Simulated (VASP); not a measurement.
The system is NaI.

```
CELL_PARAMETERS angstrom
0.00000 3.54319 3.54319
3.54319 0.00000 3.54319
3.54319 3.54319 0.00000
ATOMIC_POSITIONS crystal
Na 0.00000 0.00000 0.00000
I 0.25000 0.25000 0.25000
```

Base run:

- Program: VASP 6.6.1
- Functional: r2SCAN
- Potentials or basis: VASP PAW PBE potentials, release 64 (Na_pv, I)
- Cutoff: 520 eV
- k mesh: 4 × 4 × 4
- Occupations: gaussian, width 0.01 eV
- Spin: no spin polarisation

Its results: band gap on the k mesh 4.42 eV; pressure -0.1 GPa.

Task: The run is repeated on the same cell with these changes: functional from r2SCAN to PBE; further incar settings from ALGO = Normal; EDIFF = 1e-06; NBANDS = 14 to ALGO = Normal; EDIFF = 1e-07; NBANDS = 14. What comes out?

Result: Band gap on the k mesh 3.82 eV; pressure 0.4 GPa.

Caveats: the structure was generated, so it needn't be the stable form of NaI; spin-orbit coupling is left out, which moves the levels of the heavy elements; the PAW data sets were made with another functional, which shifts forces and pressure a little (at least some runs).

Wall times with 2 atoms in the input: PBE single point, 11 s; r2SCAN single point, 39 s. They ran on one MPI rank of Intel Xeon 6975P-C (Granite Rapids). Launch command: `mpirun -np 1 vasp_std > vasp.out`. The times give a sense of scale, and aren't a controlled comparison. The hosts were shared with other jobs.
